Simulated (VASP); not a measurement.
# HfS2 (P-3m1) in VASP: single point with r2SCANh

Aim: the single point of HfS2 with r2SCANh.

All numbers are computed with VASP 6.6.1; they aren't measurements. Logs are shortened: lines on timing, memory, paths and dates and some standing lists are left out, and cuts for length are marked.

## (1) The cell of the first run

The structure is trigonal, space group P-3m1 (No. 164). Conventional cell: a = 3.630 Å, b = 3.630 Å, c = 5.878 Å, α = 90.00°, β = 90.00°, γ = 120.00°. Within 3.4 Å of Hf (site symmetry -3m) lie 6 S at 2.54 Å. Within 3.4 Å of S (site symmetry 3m) lie 3 Hf at 2.54 Å.

## (2) Single point, r2SCANh

Contents of POSCAR:

```
HfS2
1.0
    3.6302934612      0.0000000000      0.0000000000
   -1.8151467306      3.1439263606      0.0000000000
    0.0000000000      0.0000000000      5.8783536162
Hf S
1 2
Direct
    0.0000000000      0.0000000000      0.0000000000
    0.3333333333      0.6666666667      0.2446282338
    0.6666666667      0.3333333333      0.7553717662
```

Contents of INCAR.step1:

```
PREC     = Accurate       # precision mode
ENCUT    = 440            # plane-wave cutoff, eV
EDIFF    = 1E-5           # SCF threshold, eV
ISMEAR   = 0              # smearing method
SIGMA    = 0.01           # smearing width, eV
LREAL    = False          # projectors in reciprocal space
LASPH    = True           # aspherical terms in the spheres
NELM     = 120            # most SCF steps
ALGO     = Normal         # electronic algorithm
ISIF     = 2              # what is computed and relaxed
LWAVE    = True           # write WAVECAR
GGA      = PE             # functional
NBANDS   = 18             # bands
GGA_COMPAT= False
```

Contents of INCAR.step2:

```
PREC     = Accurate       # precision mode
ENCUT    = 440            # plane-wave cutoff, eV
EDIFF    = 1E-6           # SCF threshold, eV
ISMEAR   = 0              # smearing method
SIGMA    = 0.01           # smearing width, eV
LREAL    = False          # projectors in reciprocal space
LASPH    = True           # aspherical terms in the spheres
NELM     = 120            # most SCF steps
ALGO     = Normal         # electronic algorithm
ISIF     = 2              # what is computed and relaxed
LWAVE    = False          # write WAVECAR
LCHARG   = True           # write CHGCAR
METAGGA  = R2SCAN         # meta-GGA
LHFCALC  = True           # exact exchange
AEXX     = 0.1            # exact-exchange fraction
LMIXTAU  = True         
PRECFOCK = Normal       
LELF     = True           # ELF
LVHAR    = True         
ISTART   = 1            
NBANDS   = 18             # bands
GGA_COMPAT= False
```

Contents of KPOINTS:

```
Automatic mesh
0
Gamma
  6 6 4
```

Potentials or basis: VASP PAW PBE potentials, release 64 (Hf_pv, S).

On the command line:

```bash
$ cat potpaw_PBE.64/Hf_pv/POTCAR potpaw_PBE.64/S/POTCAR > POTCAR
$ cp INCAR.step1 INCAR
$ mpirun -np 1 vasp_std > vasp.out
$ cp INCAR.step2 INCAR
$ mpirun -np 1 vasp_std > vasp.out
```

OUTCAR:

```text
PREC = Accurate
   ENCUT = 440
   EDIFF = 1E-6
   ISMEAR = 0
   LREAL = False
   LASPH = True
   NELM = 120
   ISIF = 2
   METAGGA = R2SCAN
   LHFCALC = True
   AEXX = 0.1
   PRECFOCK = Normal
   ISTART = 1

 ion  position               nearest neighbor table
   1  0.000  0.000  0.000-   2 2.54   3 2.54   3 2.54   2 2.54   3 2.54   2 2.54
   2  0.333  0.667  0.245-   1 2.54   1 2.54   1 2.54
   3  0.667  0.333  0.755-   1 2.54   1 2.54   1 2.54

  LATTYP: Found a hexagonal cell.
 ALAT       =     3.6302934612
 C/A-ratio  =     1.6192502559

  Lattice vectors:

 A1 = (   3.6302934612,   0.0000000000,   0.0000000000)
 A2 = (  -1.8151467306,   3.1439263606,   0.0000000000)
 A3 = (   0.0000000000,   0.0000000000,   5.8783536162)

Analysis of symmetry for initial positions (statically):
=====================================================================
 Subroutine PRICEL returns:
 Original cell was already a primitive cell.

 Routine SETGRP: Setting up the symmetry group for a
 hexagonal supercell.

 Subroutine GETGRP returns: Found 12 space group operations
 (whereof 12 operations were pure point group operations)
 out of a pool of 24 trial point group operations.

The static configuration has the point symmetry D_3d.

Analysis of symmetry for dynamics (positions and initial velocities):
=====================================================================
 Subroutine PRICEL returns:
 Original cell was already a primitive cell.

 Routine SETGRP: Setting up the symmetry group for a
 hexagonal supercell.

 Subroutine GETGRP returns: Found 12 space group operations
 (whereof 12 operations were pure point group operations)
 out of a pool of 24 trial point group operations.

The dynamic configuration has the point symmetry D_3d.

 Subroutine INISYM returns: Found 12 space group operations
 (whereof 12 operations are pure point group operations),
 and found     1 'primitive' translations

----------------------------------------------------------------------------------------

                                     Primitive cell

  volume of cell :      67.0919

  direct lattice vectors                    reciprocal lattice vectors
     3.630293461  0.000000000  0.000000000     0.275459825  0.159036804  0.000000000
    -1.815146731  3.143926361  0.000000000     0.000000000  0.318073608  0.000000000
     0.000000000  0.000000000  5.878353616     0.000000000  0.000000000  0.170115659

  length of vectors
     3.630293461  3.630293461  5.878353616     0.318073608  0.318073608  0.170115659

  position of ions in fractional coordinates (direct lattice)
     0.000000000  0.000000000  0.000000000
     0.333333333  0.666666667  0.244628234
     0.666666667  0.333333333  0.755371766

  ion indices of the primitive-cell ions
   primitive index   ion index
                 1           1
                 2           2
                 3           3

----------------------------------------------------------------------------------------

 KPOINTS: Automatic mesh

Automatic generation of k-mesh.
 Grid dimensions read from file:
 generate k-points for:    6    6    4

 Generating k-lattice:

  Cartesian coordinates                     Fractional coordinates (reciprocal lattice)
     0.045909971  0.026506134  0.000000000     0.166666667  0.000000000  0.000000000
     0.000000000  0.053012268  0.000000000     0.000000000  0.166666667  0.000000000
     0.000000000  0.000000000  0.042528915     0.000000000  0.000000000  0.250000000

  Length of vectors
     0.053012268  0.053012268  0.042528915

  Shift w.r.t. Gamma in fractional coordinates (k-lattice)
     0.000000000  0.000000000  0.000000000

 Subroutine IBZKPT returns following result:
 ===========================================

 Found     24 irreducible k-points:

 Following reciprocal coordinates:
            Coordinates               Weight
  0.000000  0.000000  0.000000      1.000000
  0.166667 -0.000000  0.000000      6.000000
  0.333333 -0.000000  0.000000      6.000000
  0.500000 -0.000000  0.000000      3.000000
  0.166667  0.166667  0.000000      6.000000
  0.333333  0.166667  0.000000     12.000000
[... 16 lines left out ...]
  0.333333  0.166667  0.500000     12.000000
  0.333333  0.333333  0.500000      2.000000
   k-points           NKPTS =     24   k-points in BZ     NKDIM =    144   number of bands    NBANDS=     18
   number of dos      NEDOS =    301   number of ions     NIONS =      3
   total plane-waves  NPLWV =  31360
   dimension x,y,z NGX =    28 NGY =   28 NGZ =   40
   dimension x,y,z NGXF=    56 NGYF=   56 NGZF=   80
   ions per type =               1   2
   NGX,Y,Z   is equivalent  to a cutoff of  12.82, 12.82, 11.31 a.u.
   NGXF,Y,Z  is equivalent  to a cutoff of  25.64, 25.64, 22.62 a.u.
 SYSTEM =  unknown system
   PREC   = accura    normal or accurate (medium, high low for compatibility)
   ISTART =      1    job   : 0-new  1-cont  2-samecut
   ICHARG =      0    charge: 1-file 2-atom 10-const
   ISPIN  =      1    spin polarized calculation?
   LNONCOLLINEAR =      F non collinear calculations
   LSORBIT =      F    spin-orbit coupling
   LASPH  =      T    aspherical Exc in radial PAW
   ENCUT  =  440.0 eV  32.34 Ry    5.69 a.u.   6.21  6.21 10.05*2*pi/ulx,y,z
   NELM   =    120;   NELMIN=  2; NELMDL=  0     # of ELM steps
   EDIFF  = 0.1E-05   stopping-criterion for ELM
   LREAL  =      F    real-space projection
   EDIFFG = 0.1E-04   stopping-criterion for IOM
   NSW    =      0    number of steps for IOM
   IBRION =     -1    ionic relax: 0-MD 1-quasi-New 2-CG
   NFREE  =      0    steps in history (QN), initial steepest desc. (CG)
   ISIF   =      2    stress and relaxation
   ISYM   =      3    0-nonsym 1-usesym 2-fastsym
   POTIM  = 0.5000    time-step for ionic-motion
   TEBEG  =    0.0;   TEEND  =   0.0 temperature during run
   PSTRESS=    0.0 pullay stress
   NELECT =      22.0000    total number of electrons
   NUPDOWN=      -1.0000    fix difference up-down
   EMIN   =  10.00;   EMAX   =-10.00  energy-range for DOS
   EFERMI =   0.00;   METHOD = LEGACY
   ISMEAR =     0;   SIGMA  =   0.01  broadening in eV -4-tet -1-fermi 0-gaus
   EFERMI_NEDOS =   21; number of points for ismear=-14 and -15
   IALGO  =     38    algorithm
   IMIX   =      1    mixing-type and parameters
     AMIX     =   0.40;   BMIX     =  1.00
     AMIX_MAG =   1.60;   BMIX_MAG =  1.00
  volume/ion in A,a.u.               =      22.36       150.92
  Fermi-wavevector in a.u.,A,eV,Ry     =   1.128909  2.133330 17.339763  1.274437
  Thomas-Fermi vector in A             =   2.265601
   LORBIT       =      0    0 simple, 1 ext, 2 COOP (PROOUT), +10 PAW based schemes
   METAGGA = R2SCAN    functional components
   LHFCALC =     T    Hartree Fock is set to
   PRECFOCK=normal    Normal, Fast or Accurate (Low or Medium for compatibility)
   ENCUT4O =  -1.0   cutoff for four orbital integrals eV
   NKREDX  =     1    reduce k-point grid by
   NKREDY  =     1    reduce k-point grid by
   NKREDZ  =     1    reduce k-point grid by
   AEXX    =    0.1000 exact exchange contribution
   HFSCREEN=    0.0000 screening length (either q_TF or 0.3 A-1)
   HFSCREENC=   0.0000 screening length for correlation (either q_TF or 0.3 A-1)
   ENCUTFOCK=  -1.0 apply spherical cutoff to Coloumb kernel
   IVDW    =     0    specifies the selected vdW correction
   LEPSILON=     F    determine dielectric tensor
   LRPA    =     F    only Hartree local field effects (RPA)
 non-spin polarized calculation
 Gauss-broadening in eV      SIGMA  =   0.01
  energy-cutoff  :      440.00
  volume of cell :       67.09
 maximum number of plane-waves:      1430
 NGX is ok and might be reduce to    28

 number of electron      22.0000004 magnetization

 Free energy of the ion-electron system (eV)
  ---------------------------------------------------
  ext. energy  EPLUGINS =         0.00000000
  ---------------------------------------------------
  free energy    TOTEN  =       -64.86240312 eV

  energy without entropy =      -64.86240312  energy(sigma->0) =      -64.86240312

 E-fermi :   2.7851     XC(G=0):  -9.2810

 val. band max:        2.7369029790   @ k =   0.0000   0.0000   0.0000
 cond. band min:       4.6657112438   @ k =   0.5000  -0.0000   0.5000
 fundamental gap:      1.9288082648
 Fermi energy:         2.7851494465

 k-point     1 :       0.0000    0.0000    0.0000
  band No.  band energies     occupation
      1     -29.8947      2.00000
      2     -29.7717      2.00000
      3     -29.7717      2.00000
      4     -11.4558      2.00000
      5      -9.6092      2.00000
      6      -2.3556      2.00000
[... 10 lines left out ...]
     17       9.6134      0.00000
     18       9.6314      0.00000

 k-point     2 :       0.1667   -0.0000    0.0000
  band No.  band energies     occupation
      1     -29.8844      2.00000
      2     -29.8254      2.00000
      3     -29.7839      2.00000
      4     -11.1240      2.00000
      5      -9.6670      2.00000
      6      -1.9446      2.00000
[... 10 lines left out ...]
     17      10.8163      0.00000
     18      11.4095      0.00000

 k-point     3 :       0.3333   -0.0000    0.0000
  band No.  band energies     occupation
      1     -29.9315      2.00000
      2     -29.8629      2.00000
      3     -29.8079      2.00000
      4     -10.3936      2.00000
      5      -9.7541      2.00000
      6      -1.6204      2.00000
[... 10 lines left out ...]
     17      11.2826      0.00000
     18      11.9095      0.00000

 k-point     4 :       0.5000   -0.0000    0.0000
  band No.  band energies     occupation
      1     -29.9833      2.00000
      2     -29.8525      2.00000
      3     -29.8199      2.00000
      4     -10.0883      2.00000
      5      -9.6605      2.00000
      6      -2.4505      2.00000
[... 375 lines left out ...]
      4     -10.3600      2.00000
      5     -10.0014      2.00000
      6      -1.4214      2.00000
[... 10 lines left out ...]
     17      12.0725      0.00000
     18      12.5509      0.00000

 k-point    23 :       0.3333    0.1667    0.5000
  band No.  band energies     occupation
      1     -29.9558      2.00000
      2     -29.8538      2.00000
      3     -29.8469      2.00000
      4     -10.0372      2.00000
      5      -9.7092      2.00000
      6      -2.0503      2.00000
[... 10 lines left out ...]
     17      11.2696      0.00000
     18      11.4173      0.00000

 k-point    24 :       0.3333    0.3333    0.5000
  band No.  band energies     occupation
      1     -29.9180      2.00000
      2     -29.9180      2.00000
      3     -29.8479      2.00000
      4      -9.7729      2.00000
      5      -9.7729      2.00000
      6      -1.2686      2.00000
[... 10 lines left out ...]
     17      12.1412      0.00000
     18      12.8968      0.00000

------------------------ aborting loop because EDIFF is reached ----------------------------------------

  FORCE on cell =-STRESS in cart. coord.  units (eV):
  Direction    XX          YY          ZZ          XY          YZ          ZX
  --------------------------------------------------------------------------------------
  -------------------------------------------------------------------------------------
  Total       -0.0697201     -0.0697201     -0.0696878      0.0000000      0.0000000      0.0000000
  in kB       -1.6649412     -1.6649412     -1.6641690      0.0000000      0.0000000      0.0000000
  external PRESSURE =      -1.6646838 kB  Pullay stress =       0.0000000 kB

 VOLUME and BASIS-vectors are now :
 -----------------------------------------------------------------------------
  energy-cutoff  :      440.00
  volume of cell :       67.09
      direct lattice vectors                 reciprocal lattice vectors
     3.630293461  0.000000000  0.000000000     0.275459825  0.159036804  0.000000000
    -1.815146731  3.143926361  0.000000000     0.000000000  0.318073608  0.000000000
     0.000000000  0.000000000  5.878353616     0.000000000  0.000000000  0.170115659

 POSITION                                       TOTAL-FORCE (eV/Angst)
 -----------------------------------------------------------------------------------
      0.00000      0.00000      0.00000         0.000000      0.000000      0.000000
     -0.00000      2.09595      1.43801         0.000000     -0.000000     -0.193666
      1.81515      1.04798      4.44034        -0.000000      0.000000      0.193666
 -----------------------------------------------------------------------------------
    total drift:                               -0.000000      0.000000     -0.000003

  FREE ENERGIE OF THE ION-ELECTRON SYSTEM (eV)
  ---------------------------------------------------
  free  energy   TOTEN  =       -64.8624031183 eV

  energy  without entropy=      -64.8624031183  energy(sigma->0) =      -64.86240312
```

Run time: 87 min. Hardware: 1 thread of Oxide Virtual Turin-like, shared host; peak memory 0.18 GiB.

Results:

| Item | Value |
| --- | --- |
| Free energy | -64.8624 eV |
| Pressure | -0.2 GPa |
| Largest force | 0.194 eV/Å |
| Band gap on the k mesh | 1.93 eV (least direct gap 2.85 eV) |

Forces in eV/Å, atoms in the order of the input:
```
Hf   0.000  0.000  0.000
S    0.000  0.000 -0.194
S    0.000  0.000  0.194
```

Caveat: the PAW data sets were made with another functional, which shifts forces and pressure a little; spin-orbit coupling is left out, which moves the levels of the heavy elements.
